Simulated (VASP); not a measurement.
# PbF2 (Fm-3m) in VASP: a series of runs

Runs on PbF2. Level: PBE+D3(BJ). Tasks: single point.

Everything below comes from runs of VASP 6.6.1. Logs are shortened: lines on timing, memory, paths and dates and some standing lists are left out, and cuts for length are marked.

## 1. The cell of the first run

The structure is cubic, space group Fm-3m (No. 225). The conventional cell has a = 5.841 Å, b = 5.841 Å, c = 5.841 Å, α = 90.00°, β = 90.00°, γ = 90.00°. Pb (site symmetry m-3m) has 8 F at 2.53 Å within 3.3 Å. Within 3.3 Å of F (site symmetry -43m) lie 4 Pb at 2.53 Å and 6 F at 2.92 Å.

## 2. Single point, PBE+D3(BJ) (16.60 Å³/atom)

INCAR

```
PREC     = Accurate       # precision mode
ENCUT    = 600            # plane-wave cutoff, eV
EDIFF    = 1E-6           # SCF threshold, eV
ISMEAR   = 0              # smearing method
SIGMA    = 0.02           # smearing width, eV
LREAL    = False          # projectors in reciprocal space
LASPH    = True           # aspherical terms in the spheres
NELM     = 120            # most SCF steps
ALGO     = Normal         # electronic algorithm
ISIF     = 2              # what is computed and relaxed
LWAVE    = False          # write WAVECAR
LCHARG   = True           # write CHGCAR
GGA      = PE             # functional
IVDW     = 12             # dispersion correction
LELF     = True           # ELF
LVHAR    = True         
NBANDS   = 21             # bands
GGA_COMPAT= False
```

KPOINTS

```
regular mesh
0
Gamma
  8 8 8
```

POSCAR

```
PbF2
1.0
    0.0000000000      2.9203004972      2.9203004972
    2.9203004972      0.0000000000      2.9203004972
    2.9203004972      2.9203004972      0.0000000000
Pb F
1 2
Direct
    0.0000000000      0.0000000000      0.0000000000
    0.2500000000      0.2500000000      0.2500000000
    0.7500000000      0.7500000000      0.7500000000
```

Potentials or basis: VASP PAW PBE potentials, release 64 (Pb_d, F).

Command:

```bash
$ cat potpaw_PBE.64/Pb_d/POTCAR potpaw_PBE.64/F/POTCAR > POTCAR
$ mpirun -np 1 vasp_std > vasp.out
```

OUTCAR:

```text
PREC = Accurate
   ENCUT = 600
   EDIFF = 1E-6
   ISMEAR = 0
   LREAL = False
   LASPH = True
   NELM = 120
   ISIF = 2
   GGA = PE
   IVDW = 12
 IVDW          = 12

 ion  position               nearest neighbor table
   1  0.000  0.000  0.000-   2 2.53   3 2.53   3 2.53   3 2.53   3 2.53   2 2.53   2 2.53   2 2.53

   2  0.250  0.250  0.250-   1 2.53   1 2.53   1 2.53   1 2.53
   3  0.750  0.750  0.750-   1 2.53   1 2.53   1 2.53   1 2.53

  LATTYP: Found a face centered cubic cell.
 ALAT       =     5.8406009944

  Lattice vectors:

 A1 = (   0.0000000000,   2.9203004972,   2.9203004972)
 A2 = (   2.9203004972,   0.0000000000,   2.9203004972)
 A3 = (   2.9203004972,   2.9203004972,   0.0000000000)

Analysis of symmetry for initial positions (statically):
=====================================================================
 Subroutine PRICEL returns:
 Original cell was already a primitive cell.

 Routine SETGRP: Setting up the symmetry group for a
 face centered cubic supercell.

 Subroutine GETGRP returns: Found 48 space group operations
 (whereof 48 operations were pure point group operations)
 out of a pool of 48 trial point group operations.

The static configuration has the point symmetry O_h .

Analysis of symmetry for dynamics (positions and initial velocities):
=====================================================================
 Subroutine PRICEL returns:
 Original cell was already a primitive cell.

 Routine SETGRP: Setting up the symmetry group for a
 face centered cubic supercell.

 Subroutine GETGRP returns: Found 48 space group operations
 (whereof 48 operations were pure point group operations)
 out of a pool of 48 trial point group operations.

The dynamic configuration has the point symmetry O_h .

 Subroutine INISYM returns: Found 48 space group operations
 (whereof 48 operations are pure point group operations),
 and found     1 'primitive' translations

----------------------------------------------------------------------------------------

                                     Primitive cell

  volume of cell :      49.8096

  direct lattice vectors                    reciprocal lattice vectors
     0.000000000  2.920300497  2.920300497    -0.171215257  0.171215257  0.171215257
     2.920300497  0.000000000  2.920300497     0.171215257 -0.171215257  0.171215257
     2.920300497  2.920300497  0.000000000     0.171215257  0.171215257 -0.171215257

  length of vectors
     4.129928569  4.129928569  4.129928569     0.296553524  0.296553524  0.296553524

  position of ions in fractional coordinates (direct lattice)
     0.000000000  0.000000000  0.000000000
     0.250000000  0.250000000  0.250000000
     0.750000000  0.750000000  0.750000000

  ion indices of the primitive-cell ions
   primitive index   ion index
                 1           1
                 2           2
                 3           3

----------------------------------------------------------------------------------------

 KPOINTS: regular mesh

Automatic generation of k-mesh.
 Grid dimensions read from file:
 generate k-points for:    8    8    8

 Generating k-lattice:

  Cartesian coordinates                     Fractional coordinates (reciprocal lattice)
    -0.021401907  0.021401907  0.021401907     0.125000000  0.000000000  0.000000000
     0.021401907 -0.021401907  0.021401907     0.000000000  0.125000000  0.000000000
     0.021401907  0.021401907 -0.021401907     0.000000000  0.000000000  0.125000000

  Length of vectors
     0.037069191  0.037069191  0.037069191

  Shift w.r.t. Gamma in fractional coordinates (k-lattice)
     0.000000000  0.000000000  0.000000000

 Subroutine IBZKPT returns following result:
 ===========================================

 Found     29 irreducible k-points:

 Following reciprocal coordinates:
            Coordinates               Weight
  0.000000  0.000000  0.000000      1.000000
  0.125000  0.000000  0.000000      8.000000
  0.250000  0.000000  0.000000      8.000000
  0.375000  0.000000  0.000000      8.000000
  0.500000  0.000000  0.000000      4.000000
  0.125000  0.125000  0.000000      6.000000
[... 16 lines left out ...]
  0.500000  0.250000  0.125000     48.000000
 -0.375000  0.250000  0.125000     24.000000
 [... further k-points ...]
   k-points           NKPTS =     29   k-points in BZ     NKDIM =     29   number of bands    NBANDS=     21
   number of dos      NEDOS =    301   number of ions     NIONS =      3
   total plane-waves  NPLWV =  46656
   dimension x,y,z NGX =    36 NGY =   36 NGZ =   36
   dimension x,y,z NGXF=    72 NGYF=   72 NGZF=   72
   ions per type =               1   2
   NGX,Y,Z   is equivalent  to a cutoff of  14.49, 14.49, 14.49 a.u.
   NGXF,Y,Z  is equivalent  to a cutoff of  28.98, 28.98, 28.98 a.u.
 SYSTEM =  unknown system
   PREC   = accura    normal or accurate (medium, high low for compatibility)
   ISTART =      0    job   : 0-new  1-cont  2-samecut
[... 42 lines left out ...]
 maximum number of plane-waves:      1687
 NGX is ok and might be reduce to    36

 number of electron      28.0000007 magnetization

 Free energy of the ion-electron system (eV)
  ---------------------------------------------------
  ext. energy  EPLUGINS =         0.00000000
  ---------------------------------------------------
  free energy    TOTEN  =       -14.27246892 eV

  energy without entropy =      -14.27246892  energy(sigma->0) =      -14.27246892

 E-fermi :   2.6478     XC(G=0):  -9.6290

 val. band max:        2.4548018648   @ k =  -0.2500   0.5000   0.2500
 cond. band min:       6.8582258458   @ k =   0.5000   0.5000   0.0000
 fundamental gap:      4.4034239810
 Fermi energy:         2.6478161804

 k-point     1 :       0.0000    0.0000    0.0000
  band No.  band energies     occupation
      1     -19.0242      2.00000
      2     -18.3223      2.00000
      3     -12.0506      2.00000
      4     -12.0506      2.00000
      5     -12.0506      2.00000
      6     -11.9727      2.00000
[... 13 lines left out ...]
     20      17.6890      0.00000
     21      20.2515      0.00000

 k-point     2 :       0.1250    0.0000    0.0000
  band No.  band energies     occupation
      1     -18.9902      2.00000
      2     -18.3535      2.00000
      3     -12.0429      2.00000
      4     -12.0429      2.00000
      5     -12.0119      2.00000
      6     -11.9728      2.00000
[... 13 lines left out ...]
     20      17.2627      0.00000
     21      19.5682      0.00000

 k-point     3 :       0.2500    0.0000    0.0000
  band No.  band energies     occupation
      1     -18.9008      2.00000
      2     -18.4339      2.00000
      3     -12.0301      2.00000
      4     -12.0301      2.00000
      5     -11.9670      2.00000
      6     -11.9670      2.00000
[... 13 lines left out ...]
     20      16.6855      0.00000
     21      18.3270      0.00000

 k-point     4 :       0.3750    0.0000    0.0000
  band No.  band energies     occupation
      1     -18.7862      2.00000
      2     -18.5364      2.00000
      3     -12.0268      2.00000
      4     -12.0268      2.00000
      5     -11.9514      2.00000
      6     -11.9514      2.00000
[... 13 lines left out ...]
     20      16.3626      0.00000
     21      17.3252      0.00000

 k-point     5 :       0.5000    0.0000    0.0000
  band No.  band energies     occupation
      1     -18.7008      2.00000
      2     -18.6159      2.00000
      3     -12.0275      2.00000
      4     -12.0275      2.00000
      5     -11.9428      2.00000
      6     -11.9428      2.00000
[... 13 lines left out ...]
     20      16.2735      0.00000
     21      16.9566      0.00000
[... 382 lines left out ...]
     20      19.1183      0.00000
     21      19.8739      0.00000

 k-point    22 :       0.3750    0.2500    0.1250
  band No.  band energies     occupation
      1     -18.8374      2.00000
      2     -18.4870      2.00000
      3     -12.0030      2.00000
      4     -12.0025      2.00000
      5     -11.9814      2.00000
      6     -11.9478      2.00000
[... 13 lines left out ...]
     20      18.0396      0.00000
     21      18.8567      0.00000

 k-point    23 :       0.5000    0.2500    0.1250
  band No.  band energies     occupation
      1     -18.7460      2.00000
      2     -18.5658      2.00000
      3     -12.0009      2.00000
      4     -11.9940      2.00000
      5     -11.9625      2.00000
      6     -11.9245      2.00000
[... 13 lines left out ...]
     20      18.6033      0.00000
     21      19.0957      0.00000

 k-point    24 :      -0.3750    0.2500    0.1250
  band No.  band energies     occupation
      1     -18.6742      2.00000
      2     -18.6317      2.00000
      3     -12.0008      2.00000
      4     -11.9950      2.00000
      5     -11.9482      2.00000
      6     -11.9150      2.00000
[... 13 lines left out ...]
     20      18.8383      0.00000
     21      19.1931      0.00000

 [... further k-points ...]

------------------------ aborting loop because EDIFF is reached ----------------------------------------

 Edisp (eV)   -0.48081

 E8    (eV) :    -0.2067

  FORCE on cell =-STRESS in cart. coord.  units (eV):
  Direction    XX          YY          ZZ          XY          YZ          ZX
  --------------------------------------------------------------------------------------
  -------------------------------------------------------------------------------------
  Total       1.48960     1.48960     1.48960    -0.00000    -0.00000    -0.00000
  in kB      47.91463    47.91463    47.91463    -0.00000    -0.00000    -0.00000
  external pressure =       47.91 kB  Pullay stress =        0.00 kB

 VOLUME and BASIS-vectors are now :
 -----------------------------------------------------------------------------
  energy-cutoff  :      600.00
  volume of cell :       49.81
      direct lattice vectors                 reciprocal lattice vectors
     0.000000000  2.920300497  2.920300497    -0.171215257  0.171215257  0.171215257
     2.920300497  0.000000000  2.920300497     0.171215257 -0.171215257  0.171215257
     2.920300497  2.920300497  0.000000000     0.171215257  0.171215257 -0.171215257

 POSITION                                       TOTAL-FORCE (eV/Angst)
 -----------------------------------------------------------------------------------
      0.00000      0.00000      0.00000         0.000000     -0.000000     -0.000000
      1.46015      1.46015      1.46015         0.000000      0.000000      0.000000
      4.38045      4.38045      4.38045        -0.000000     -0.000000     -0.000000
 -----------------------------------------------------------------------------------
    total drift:                                0.000000      0.000000      0.000000

  FREE ENERGIE OF THE ION-ELECTRON SYSTEM (eV)
  ---------------------------------------------------
  free  energy   TOTEN  =       -14.7532798531 eV

  energy  without entropy=      -14.7532798531  energy(sigma->0) =      -14.75327985
```

It took 36 s on 1 thread of Intel Xeon 8481C, shared host; peak memory 0.23 GiB.

Results:

```
Free energy                : -14.7533 eV
Pressure                   : 4.8 GPa
Band gap on the k mesh     : 4.40 eV (least direct gap 4.56 eV)
Dispersion energy per atom : -0.160 eV
```

Levels at points of the mesh, in eV from the valence-band top:
| k point | band 12 | band 13 | band 14 | band 15 | band 16 | band 17 |
| --- | --- | --- | --- | --- | --- | --- |
| (0.00, 0.00, 0.00) | -2.27 | -2.27 | -2.27 | 6.81 | 6.81 | 6.81 |
| (0.50, 0.00, 0.00) | -2.43 | -2.43 | -0.06 | 5.01 | 7.80 | 7.80 |
| (0.50, 0.50, 0.00) | -1.81 | -1.81 | -0.15 | 4.40 | 8.05 | 8.05 |

Caveat: the cell stands under pressure; spin-orbit coupling is left out, which moves the levels of the heavy elements.

## 3. Single point, PBE+D3(BJ) (16.07 Å³/atom)

This run uses another cell than the first one, of 16.07 Å³/atom.

INCAR

```
SYSTEM = PbF2
PREC = Accurate ; ENCUT = 600
EDIFF = 1E-6 ; ISMEAR = 0
SIGMA = 0.02 ; LREAL = .False.
LASPH = .True. ; NELM = 120
ALGO = Normal ; ISIF = 2
LWAVE = .False. ; LCHARG = .True.
GGA = PE ; IVDW = 12
LELF = .True. ; LVHAR = .True.
NBANDS = 21 ; GGA_COMPAT = .False.
```

KPOINTS

```
regular mesh
0
Gamma
  8 8 8
  0 0 0
```

POSCAR

```
PbF2
1.0
    0.0000000000      2.8888969827      2.8888969827
    2.8888969827      0.0000000000      2.8888969827
    2.8888969827      2.8888969827      0.0000000000
Pb F
1 2
Direct
    0.0000000000      0.0000000000      0.0000000000
    0.2500000000      0.2500000000      0.2500000000
    0.7500000000      0.7500000000      0.7500000000
```

Potentials or basis: VASP PAW PBE potentials, release 64 (Pb_d, F).

Command:

```bash
$ cat potpaw_PBE.64/Pb_d/POTCAR potpaw_PBE.64/F/POTCAR > POTCAR
$ mpirun -np 1 vasp_std > vasp.out
```

Run time: 45 s. Hardware: 1 thread of Intel Xeon 8481C, shared host; peak memory 0.22 GiB.

Results (log left out):

* Free energy: -14.6866 eV
* Pressure: 8.0 GPa
* Band gap on the k mesh: 4.39 eV (least direct gap 4.54 eV)
* Dispersion energy per atom: -0.165 eV

Levels at points of the mesh, in eV from the valence-band top:
```tsv
k point	band 10	band 11	band 12	band 13	band 14	band 15	band 16	band 17	band 18	band 19
(0.00, 0.00, 0.00)	-3.01	-3.01	-2.50	-2.50	-2.50	6.82	6.82	6.82	10.82	15.29
(0.50, 0.00, 0.00)	-3.28	-3.28	-2.66	-2.66	-0.08	4.98	7.89	7.89	13.32	13.86
(0.50, 0.50, 0.00)	-4.25	-2.04	-2.01	-2.01	-0.16	4.39	8.16	8.16	8.76	14.50
```

Caveat: the cell stands under pressure; spin-orbit coupling is left out, which moves the levels of the heavy elements. A k mesh can miss the band edges.

## 4. Single point, PBE+D3(BJ) (19.43 Å³/atom)

This run uses another cell than the first one, of 19.43 Å³/atom.

INCAR

```
SYSTEM = PbF2
ALGO     = Normal         ! electronic algorithm
EDIFF    = 1E-6           ! SCF threshold, eV
ENCUT    = 600            ! plane-wave cutoff, eV
GGA      = PE             ! functional
GGA_COMPAT= .FALSE.      
ISIF     = 2              ! what is computed and relaxed
ISMEAR   = 0              ! smearing method
IVDW     = 12             ! dispersion correction
LASPH    = .TRUE.         ! aspherical terms in the spheres
LCHARG   = .FALSE.        ! write CHGCAR
LREAL    = .FALSE.        ! projectors in reciprocal space
LWAVE    = .FALSE.        ! write WAVECAR
NBANDS   = 21             ! bands
NELM     = 120            ! most SCF steps
PREC     = Accurate       ! precision mode
SIGMA    = 0.02           ! smearing width, eV
```

KPOINTS

```
k-points
0
G
  8 8 8
  0 0 0
```

POSCAR

```
PbF2
1.0
    0.0000000000      3.0773896318      3.0773896318
    3.0773896318      0.0000000000      3.0773896318
    3.0773896318      3.0773896318      0.0000000000
Pb F
1 2
Direct
    0.0000000000      0.0000000000      0.0000000000
    0.2500000000      0.2500000000      0.2500000000
    0.7500000000      0.7500000000      0.7500000000
```

Command:

```bash
$ cat potpaw_PBE.64/Pb_d/POTCAR potpaw_PBE.64/F/POTCAR > POTCAR
$ mpirun -np 1 vasp_std > vasp.out
```

Run time: 34 s. Hardware: 1 thread of Intel Xeon 8481C, shared host; peak memory 0.23 GiB.

Results (log left out):

```yaml
Free_energy: -14.7177 eV
Pressure: -3.6 GPa
Band_gap_on_the_k_mesh: 4.36 eV (least direct gap 4.53 eV)
Dispersion_energy_per_atom: -0.141 eV
```

Levels at points of the mesh, in eV from the valence-band top:
```csv
k point,band 11,band 12,band 13,band 14,band 15,band 16,band 17,band 18
"(0.00, 0.00, 0.00)",-1.84,-1.38,-1.38,-1.38,6.57,6.57,6.57,10.27
"(0.50, 0.00, 0.00)",-1.97,-1.54,-1.54,0.00,4.96,7.24,7.24,12.97
"(0.50, 0.50, 0.00)",-1.03,-1.03,-1.01,-0.17,4.36,7.43,7.43,9.11
```

Caveat: the cell stands under tension; spin-orbit coupling is left out, which moves the levels of the heavy elements.

## 5. Single point, PBE+D3(BJ) (15.54 Å³/atom)

This run uses another cell than the first one, of 15.54 Å³/atom.

INCAR

```
PREC = Accurate ; ENCUT = 600
EDIFF = 1E-6 ; ISMEAR = 0
SIGMA = 0.02 ; LREAL = F
LASPH = T ; NELM = 120
ALGO = Normal ; ISIF = 2
LWAVE = F ; LCHARG = F
GGA = PE ; IVDW = 12
NBANDS = 21 ; GGA_COMPAT = F
```

KPOINTS

```
Automatic mesh
0
Gamma
  8 8 8
```

POSCAR

```
PbF2
1.0
    0.0000000000      2.8567954703      2.8567954703
    2.8567954703      0.0000000000      2.8567954703
    2.8567954703      2.8567954703      0.0000000000
Pb F
1 2
Direct
    0.0000000000      0.0000000000      0.0000000000
    0.2500000000      0.2500000000      0.2500000000
    0.7500000000      0.7500000000      0.7500000000
```

Command:

```bash
$ cat potpaw_PBE.64/Pb_d/POTCAR potpaw_PBE.64/F/POTCAR > POTCAR
$ mpirun -np 1 vasp_std > vasp.out
```

Run time: 22 s. Hardware: 1 thread of Intel Xeon (Emerald Rapids), shared host; peak memory 0.2 GiB.

The run converged. Its results:

```yaml
Free_energy: -14.5847 eV
Pressure: 11.9 GPa
Band_gap_on_the_k_mesh: 4.36 eV (least direct gap 4.53 eV)
Dispersion_energy_per_atom: -0.171 eV
```

Levels at points of the mesh, in eV from the valence-band top:
| k point | band 11 | band 12 | band 13 | band 14 | band 15 | band 16 | band 17 | band 18 |
| --- | --- | --- | --- | --- | --- | --- | --- | --- |
| (0.00, 0.00, 0.00) | -3.26 | -2.75 | -2.75 | -2.75 | 6.82 | 6.82 | 6.82 | 10.88 |
| (0.50, 0.00, 0.00) | -3.57 | -2.90 | -2.90 | -0.11 | 4.95 | 7.98 | 7.98 | 13.36 |
| (0.50, 0.50, 0.00) | -2.27 | -2.23 | -2.23 | -0.16 | 4.36 | 8.27 | 8.27 | 8.65 |

Caveat: the cell stands under pressure; spin-orbit coupling is left out, which moves the levels of the heavy elements. A k mesh can miss the band edges.

## 6. Overview

| cell | gap on the mesh (eV) | pressure (GPa) |
| --- | --- | --- |
| a = 4.130 Å, angles 60.0°, 3 atoms | 4.40 | 4.8 |
| a = 4.086 Å, angles 60.0°, 3 atoms | 4.39 | 8.0 |
| a = 4.352 Å, angles 60.0°, 3 atoms | 4.36 | -3.6 |
| a = 4.040 Å, angles 60.0°, 3 atoms | 4.36 | 11.9 |

Alike in all rows: task single point; level PBE+D3(BJ); potentials or basis VASP PAW PBE potentials, release 64 (Pb_d, F); no spin polarisation; k mesh 8 × 8 × 8; cutoff (eV) 600; smearing gaussian 0.02 eV.

Caveats: spin-orbit coupling is left out, which moves the levels of the heavy elements; the cell stands under pressure (at least some runs); the cell stands under tension (at least some runs).

Absolute energies hang on the potentials; compare differences alone.
